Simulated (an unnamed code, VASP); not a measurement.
# In3Se in VASP and in the unnamed code

INCAR

```
SYSTEM = In3Se
  PREC = Accurate
  ENCUT = 520
  EDIFF = 1E-6
  ISMEAR = -1
  SIGMA = 0.1
  LREAL = .FALSE.
  LASPH = .TRUE.
  NELM = 80
  ALGO = Normal
  ISIF = 2
  LWAVE = .FALSE.
  LCHARG = .FALSE.
  GGA = PS
  NBANDS = 30
```

Contents of KPOINTS:

```
regular mesh
0
G
  3 4 4
  0 0 0
```

File POSCAR:

```
In3Se
1.0
    4.9316500000      0.0724800000      0.1000000000
    0.0724800000      4.7990500000     -0.0125800000
    0.1000000000     -0.0125800000      4.6306800000
In Se
3 1
Direct
    0.9843864979      0.4765707840      0.4775797578
    0.4907600000      0.0066200000      0.5331100000
    0.4889200000      0.5261900000      0.9926200000
    0.0081200000      0.0073100000      0.9822400000
```

Input for the unnamed code:

```yaml
crystal:
  lattice:
    - [4.93165, 0.07248, 0.1]
    - [0.07248, 4.79905, -0.01258]
    - [0.1, -0.01258, 4.63068]
  atoms:
    - { symbol: In, position: [0.9843864979038192, 0.47657078404802256, 0.47757975784829493] }
    - { symbol: In, position: [0.49076, 0.00662, 0.53311] }
    - { symbol: In, position: [0.48892, 0.52619, 0.99262] }
    - { symbol: Se, position: [0.00812, 0.00731, 0.98224] }
basis:
  ecutwfc: 540.0
  xc_grid: 2
kpoints:
  mp_grid:
    grid: [3, 4, 4]
hamiltonian:
  xc: pbesol
scf:
  convergence:
    dr2_threshold: 1.0e-09
  occupations:
    method: fermi_dirac
output:
  forces: true
  stress: true
```

Alike in both runs: task single point; functional PBEsol; k mesh 3 × 4 × 4; no spin polarisation.

|  | VASP | unnamed code |
| --- | --- | --- |
| version | VASP 6.6.1 | unnamed code |
| potentials or method | VASP PAW PBE potentials, release 64 (In_d, Se), cutoff 520 eV | plane waves, PAW |
| occupations | fermi-dirac, width 0.1 eV | fermi-dirac |
| valence electrons in the cell | 45 | 55 |

```tsv
	VASP	unnamed code	unnamed code less VASP
pressure (GPa)	-2.0	-2.0	+0.01
traceless stress, the component that is largest in VASP (GPa)	-0.36	-0.36	+0.001
rms of the force components (eV/Å)	0.094	0.094	-0.0006
```

VASP's potentials were made for PBE, not for PBEsol. Atom by atom the forces differ by 0.001 eV/Å (rms over components). VASP's potentials hold 45 valence electrons a cell and the unnamed code's 55, so a difference there can come from the potentials and not from the codes. The unnamed code's warnings: stress scf threshold loose.

The k mesh is coarse, so the values compare programs but aren't converged.
